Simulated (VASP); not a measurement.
Wanted: the native input for a VASP 6.6.1 run.

```yaml
Task: single point
Functional: PBEsol
Dispersion: D3(BJ)
Potentials_or_basis: VASP PAW PBE potentials, release 64 (W_sv)
Cutoff: 500 eV
k_mesh: 18 × 18 × 18
Occupations: gaussian, width 0.1 eV
Spin: no spin polarisation
Dipole_correction: no
Further_INCAR_settings: ALGO = Normal; EDIFF = 1e-06; NBANDS = 13
```

The structure of W lies in POSCAR:

```
W
1.0
   -1.5649337755      1.5649337755      1.5649337755
    1.5649337755     -1.5649337755      1.5649337755
    1.5649337755      1.5649337755     -1.5649337755
W
1
Direct
    0.0000000000      0.0000000000      0.0000000000
```

These files were run (other wordings do the same):

INCAR

```
ALGO = Normal ; EDIFF = 1E-6
ENCUT = 500 ; GGA = PS
GGA_COMPAT = False ; ISIF = 2
ISMEAR = 0 ; IVDW = 12
LASPH = True ; LCHARG = False
LREAL = False ; LWAVE = False
NBANDS = 13 ; NELM = 120
PREC = Accurate ; SIGMA = 0.1
```

KPOINTS

```
k-points
0
Gamma
  18 18 18
```

Potentials or basis: VASP PAW PBE potentials, release 64 (W_sv).

The run is started by

```bash
$ cat potpaw_PBE.64/W_sv/POTCAR > POTCAR
$ mpirun -np 1 vasp_std > vasp.out
```

It gave:

```json
{
 "Pressure": "0.7 GPa",
 "Band gap on the k mesh": "zero (bands 7 and 8 overlap by 6.72 eV)",
 "Dispersion energy per atom": "-0.769 eV"
}
```

Caveat: the PAW data sets were made with another functional, which shifts forces and pressure a little; spin-orbit coupling is left out, which moves the levels of the heavy elements.

Wall time 22 s on 1 thread of Intel Xeon 8481C, with other jobs on the host, peak memory 0.16 GiB.
